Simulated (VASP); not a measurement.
The system is KBr.

```
K Br
1.0
     0.00000    3.24927    3.24927
     3.24927    0.00000    3.24927
     3.24927    3.24927    0.00000
K Br
1 1
Direct
  0.00000 0.00000 0.00000
  0.50000 0.50000 0.50000
```

This cell differs from its parent crystal: strain -1.6%.

Base run:

| Quantity | Value |
| --- | --- |
| Program | VASP 6.6.1 |
| Functional | r2SCAN |
| Potentials or basis | VASP PAW PBE potentials, release 64 (K_sv, Br) |
| Cutoff | 520 eV |
| k mesh | 6 × 6 × 6 |
| Occupations | gaussian, width 0.01 eV |
| Spin | no spin polarisation |

Its results: band gap on the k mesh 5.22 eV; pressure 0.9 GPa.

Question: The run is repeated on the same cell with these changes: functional from r2SCAN to HSE06; k mesh from 6 × 6 × 6 to 4 × 4 × 4. What comes out?

Answer: Band gap on the k mesh 5.74 eV; pressure 1.3 GPa.

Several settings changed at once.

Caveats: the PAW data sets were made with another functional, which shifts forces and pressure a little.

Wall-clock times with 2 atoms in the input: r2SCAN single point, 1.8 min; HSE06 single point, 11 min. They ran on one MPI rank of AMD EPYC 7R43 (Zen 3). Launch command: `mpirun -np 1 vasp_std > vasp.out`. This isn't a like-for-like benchmark. The hosts were shared with other jobs.
